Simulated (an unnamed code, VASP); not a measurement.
MgSe: VASP beside the unnamed code

```
CELL_PARAMETERS angstrom
0.00000 2.72550 2.72550
2.72550 0.00000 2.72550
2.72550 2.72550 0.00000
ATOMIC_POSITIONS crystal
Mg 0.00000 0.00000 0.00000
Se 0.50000 0.50000 0.50000
```

Alike in both runs: task electric field gradients; functional PBE; k mesh 4 × 4 × 4; occupations fermi-dirac, width 0.02 eV; no spin polarisation.

|  | VASP | unnamed code |
| --- | --- | --- |
| version | VASP 6.6.1 | unnamed code |
| potentials or method | VASP PAW PBE potentials, release 64 (Mg, Se) | PAW with the unnamed code's default frozen-core files, scalar-relativistic |
| plane-wave cutoff (eV) | 520 | 420 |
| valence electrons in the cell | 8 | 26 |

|  | VASP | unnamed code | unnamed code less VASP |
| --- | --- | --- | --- |
| gap on the k mesh at the Fermi level (eV) | 1.77 | 1.79 | +0.024 |
| pressure (GPa) | 2.3 | 2.5 | +0.12 |

With one functional, cell and mesh, what is left measures potentials, basis and numerics. VASP's potentials hold 8 valence electrons a cell and the unnamed code's 26, so a difference there can come from the potentials and not from the codes.

The k mesh is coarse, so the values compare programs but aren't converged.
